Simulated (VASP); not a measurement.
A run of VASP 6.6.1:

File INCAR:

```
SYSTEM = Hg2H3F
ALGO = Normal
EDIFF = 1E-6
ENCUT = 600
GGA = PE
GGA_COMPAT = .FALSE.
ISIF = 2
ISMEAR = 0
LASPH = .TRUE.
LCHARG = .TRUE.
LELF = .TRUE.
LREAL = .FALSE.
LVHAR = .TRUE.
LWAVE = .FALSE.
NBANDS = 26
NELM = 120
PREC = Accurate
SIGMA = 0.15
```

The input KPOINTS:

```
k-points
0
G
  4 4 4
  0 0 0
```

The input POSCAR:

```
Hg2H3F
1.0
   -1.8373239553      1.7091543856      7.1520308818
    1.8373239553     -1.7091543856      7.1520308818
    1.8373239553      1.7091543856     -7.1520308818
Hg H F
2 3 1
Direct
    0.8775385539      0.3775385539      0.5000000000
    0.1224614461      0.6224614461      0.5000000000
    0.3404282327      0.3404282327      0.0000000000
    0.0000000000      0.0000000000      0.0000000000
    0.6595717673      0.6595717673      0.0000000000
    0.5000000000      0.0000000000      0.5000000000
```

Potentials or basis: VASP PAW PBE potentials, release 64 (Hg, H, F).

Launch:

```sh
$ cat potpaw_PBE.64/Hg/POTCAR potpaw_PBE.64/H/POTCAR potpaw_PBE.64/F/POTCAR > POTCAR
$ mpirun -np 1 vasp_std > vasp.out
```

Hardware: 1 thread of Intel Xeon 8481C (shared host).

Question: How long does it take, and how much memory?

Answer: Run time: 2.6 min on 1 thread of Intel Xeon 8481C, on a shared host, peak memory 0.57 GiB. Counts: scf iterations 14, k points 18.
